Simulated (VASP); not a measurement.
Write the native input for VASP 6.6.1 that does the following.

- Task: single point
- Functional: PBE
- Potentials or basis: VASP PAW PBE potentials, release 64 (Si, O, Cu)
- Cutoff: 520 eV
- k mesh: 1 × 1 × 1
- Occupations: fermi-dirac, width 0.01 eV
- Spin: collinear spin
- Fixed moment: 1 μB
- Dipole correction: no
- Further INCAR settings: LREAL = Auto; ALGO = Normal; EDIFF = 1e-06; NBANDS = 168

The structure of CuSi16O32 (a cell with a defect) lies in POSCAR:

```
CuSi16O32
1.0
   -5.0813926900      5.0813926900      7.0944098900
    5.0813926900     -5.0813926900      7.0944098900
    5.0813926900      5.0813926900     -7.0944098900
Si O Cu
16 32 1
Direct
    0.0862061011      0.1026757001      0.6990106289
    0.1039256542      0.5890265213      0.2006375146
    0.5971717510      0.1048720701      0.2001943290
    0.6264676445      0.5998969761      0.7154143011
    0.4649842122      0.2749943690     -0.0050340530
    0.4804894522      0.7701265832      0.5075891901
    0.9702745615      0.2677735508      0.4900505928
    0.9962702951      0.7545541801     -0.0075011916
    0.0127890664      0.2112480444     -0.0044470092
    0.0108598823      0.7307363459      0.4878426351
    0.5255966589      0.2204629889      0.4998729984
    0.5330726267      0.7334801846      0.0000056087
    0.1465613022      0.1244241625      0.2871020976
    0.1547668775      0.6445193237      0.7790412474
    0.6404775511      0.1434207098      0.7955846451
    0.6411056670      0.6521147552      0.2930492861
    0.0194692738      0.1024788001      0.8162988482
    0.0219533538      0.6175097661      0.3125668684
    0.5430519689      0.1097907285      0.3294806369
    0.5932295387      0.6314322543      0.8686884225
    0.0322222625      0.4603905094      0.6472855378
    0.0487769924      0.9335324668      0.1735762327
    0.5201014401      0.4660890823      0.1550984244
    0.5294453947      0.9554762355      0.6748917490
    0.2747745535      0.2160642711      0.8311920093
    0.2915488939      0.7078360476      0.3394436536
    0.7842026368      0.2173659100      0.3228575511
    0.8120211489      0.7044635297      0.8186847098
    0.3383916741      0.1627070627      0.4276621849
    0.3403106034      0.6491958040      0.8909144158
    0.8282878937      0.1694873042      0.9374096415
    0.8264972578      0.6628299228      0.4191695328
    0.1190426629      0.1654934126      0.1405715999
    0.1325475853      0.7193888672      0.6611405977
    0.6339372659      0.1944805782      0.6634870016
    0.6318372685      0.7288097975      0.1814289027
    0.0931385658      0.4012348094      0.0889482525
    0.0645748636      0.9171479207      0.5556263159
    0.5945616459      0.4090240271      0.5802174089
    0.5742390639      0.9180804292      0.0589578524
    0.0812000639      0.2293990019      0.4106328968
    0.1183458879      0.7574601422      0.9322545587
    0.5747434517      0.2560548364      0.9150113529
    0.5928698012      0.7626983408      0.4343050488
    0.4837962086      0.1690229570      0.0791589087
    0.5046489947      0.6560235384      0.5852648440
    0.9760615350      0.1686589683      0.5786239481
    1.0012475482      0.6246974335      0.0442500735
    0.2675357999      0.5046868279      0.4956864493
```

One way to write it, as run:

INCAR

```
ALGO = Normal ; EDIFF = 1E-6
ENCUT = 520 ; GGA = PE
GGA_COMPAT = F ; ISIF = 2
ISMEAR = -1 ; ISPIN = 2
LASPH = T ; LCHARG = F
LMAXMIX = 4 ; LORBIT = 11
LREAL = Auto ; LWAVE = F
MAGMOM = 0 0 0 0 0 0 0 0 0 0 0 0 0 0 0 0 0 0 0 0.04 0.01 0 0 0 0 0 0 0 0.02 0.02 0 0 0 0 0 0 0 0 0.02 0 0.05 0 0 0 0 0.01 0 0 0.2 ; NBANDS = 168
NELM = 200 ; NUPDOWN = 1.0
PREC = Accurate ; SIGMA = 0.01
```

KPOINTS

```
k-points
0
Gamma
  1 1 1
```

Potentials or basis: VASP PAW PBE potentials, release 64 (Si, O, Cu).

Launch:

```console
$ cat potpaw_PBE.64/Si/POTCAR potpaw_PBE.64/O/POTCAR potpaw_PBE.64/Cu/POTCAR > POTCAR
$ mpirun -np 1 vasp_gam > vasp.out
```

Results of the run:

The pressure is 0.2 GPa, the largest force is 0.032 eV/Å and the net moment is 1.00 μB per cell. The site moments are Si +0.00, -0.00 (each value once); O +0.00, +0.01, +0.02, +0.04 (each value once); Cu +0.30 μB and the valence electrons inside the program's atomic spheres are Si 1.61, 1.60 (each value once); O 5.24, 5.23, 5.21 (each value once); Cu 9.83.

Caveat: the k points lie up to 0.76 Å⁻¹ apart; the total moment is fixed, so each spin has its own Fermi level and the state may be an excited one.

Run time: 14 min on 1 thread of Intel Xeon 8259CL (shared host), peak memory 1.4 GiB.
